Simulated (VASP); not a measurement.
A run of VASP 6.6.1:

File INCAR:

```
SYSTEM = Si20H10S
PREC     = Accurate       ! precision mode
ENCUT    = 400            ! plane-wave cutoff, eV
EDIFF    = 1E-6           ! SCF threshold, eV
ISMEAR   = 0              ! smearing method
SIGMA    = 0.02           ! smearing width, eV
LREAL    = Auto         
LASPH    = .True.         ! aspherical terms in the spheres
NELM     = 120            ! most SCF steps
ALGO     = Normal         ! electronic algorithm
ISIF     = 2              ! what is computed and relaxed
LWAVE    = .False.        ! write WAVECAR
LCHARG   = .False.        ! write CHGCAR
GGA      = PE             ! functional
IVDW     = 12             ! dispersion correction
NBANDS   = 69             ! bands
GGA_COMPAT= .False.      
NELMDL   = -8
```

Contents of KPOINTS:

```
Automatic mesh
0
Gamma
  2 2 1
  0 0 0
```

The input POSCAR:

```
Si20H10S
1.0
    7.6791800000      0.0000000000      0.0000000000
    0.0000000000      7.6791800000      0.0000000000
    0.0000000000      0.0000000000     18.2555000000
H Si S
10 20 1
Direct
    0.4093920100      0.0000000000      0.0547780100
    0.0906079700      0.0000000000      0.0547780100
    0.9093919800      0.0000000000      0.0547780100
    0.5906079500      0.0000000000      0.0547780100
    0.4093920100      0.4999999800      0.0547780100
    0.0906079700      0.4999999800      0.0547780100
    0.9093919800      0.4999999800      0.0547780100
    0.5906079500      0.4999999800      0.0547780100
    0.4895564078      1.1288852098      0.3975271275
    0.4247517859      0.9617519596      0.4964060848
    0.2499999900      0.0000000000      0.1021883800
    0.7499999700      0.0000000000      0.1021883800
    0.2499999900      0.4999999800      0.1021883800
    0.7499999700      0.4999999800      0.1021883800
    0.2472628327      0.2506180436      0.1731136138
    0.7508861499      0.2503017145      0.1732154904
    0.2496662696      0.7500729472      0.1793427660
    0.7507437826      0.7487653143      0.1780658185
   -0.0004056445      0.2449214055      0.2458629124
    0.4981700870      0.2511015505      0.2436880613
   -0.0017806816      0.7510525925      0.2547126147
    0.5020360340      0.7473861802      0.2554879432
   -0.0151039448      0.0075177970      0.3248540998
    0.5160624590      0.0150487736      0.3214562180
   -0.0003773166      0.4929483414      0.3261915547
    0.4982568661      0.4900916098      0.3267595647
    0.2483553993      0.0747676363      0.3812615205
    0.7525649575      0.0628627677      0.4094209473
    0.2480479400      0.3865656883      0.3816076193
    0.7502921132      0.3594565513      0.3698412402
    0.2514573140      0.9360869245      0.4845237057
```

Potentials or basis: VASP PAW PBE potentials, release 64 (H, Si, S).

The run is started by

```console
$ cat potpaw_PBE.64/H/POTCAR potpaw_PBE.64/Si/POTCAR potpaw_PBE.64/S/POTCAR > POTCAR
$ mpirun -np 1 vasp_std > vasp.out
```

Hardware: 1 thread of Intel Xeon 8259CL (shared host).

Problem. Estimate the wall time of this run.

Solution. It took 8 min on 1 thread of Intel Xeon 8259CL, on a shared host, peak memory 0.67 GiB. Counts: scf iterations 29, k points 4.
